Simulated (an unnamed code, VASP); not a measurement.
# Two plane-wave programs on Os

```
Os
1.0
     2.82025    0.00000    0.00000
    -1.41012    2.44240    0.00000
     0.00000    0.00000    9.04165
Os
4
Direct
  0.00000 0.00000 0.00000
  0.00000 0.00000 0.50000
  0.33333 0.66667 0.25000
  0.66667 0.33333 0.75000
```

Alike in both runs: task single point; functional BLYP; k mesh 15 × 15 × 4; occupations fermi-dirac, width 0.1 eV; no spin polarisation.

```csv
,VASP,unnamed code
version,VASP 6.6.1,unnamed code
potentials or method,"VASP PAW PBE potentials, release 64 (Os)","plane waves (420 eV) with PAW, scalar-relativistic"
plane-wave cutoff (eV),520,420
valence electrons in the cell,32,64
```

|  | VASP | unnamed code | unnamed code less VASP |
| --- | --- | --- | --- |
| pressure (GPa) | -10.2 | -12.2 | -2.05 |
| traceless stress, the component that is largest in VASP (GPa) | 0.53 | 0.47 | -0.067 |

VASP's potentials were made for PBE, not for BLYP. With one functional, cell and mesh, what is left measures potentials, basis and numerics. VASP's potentials hold 32 valence electrons a cell and the unnamed code's 64, so a difference there can come from the potentials and not from the codes.

Neither program's run includes spin-orbit coupling.

Run times:

- unnamed code: 3 s of wall time on 2 threads of an Arm Neoverse V2.

Each time is that of a single run on a shared host, so it is rough. A time includes anything else that the run computed. The unnamed code was a development build. These times show the scale of the cost.
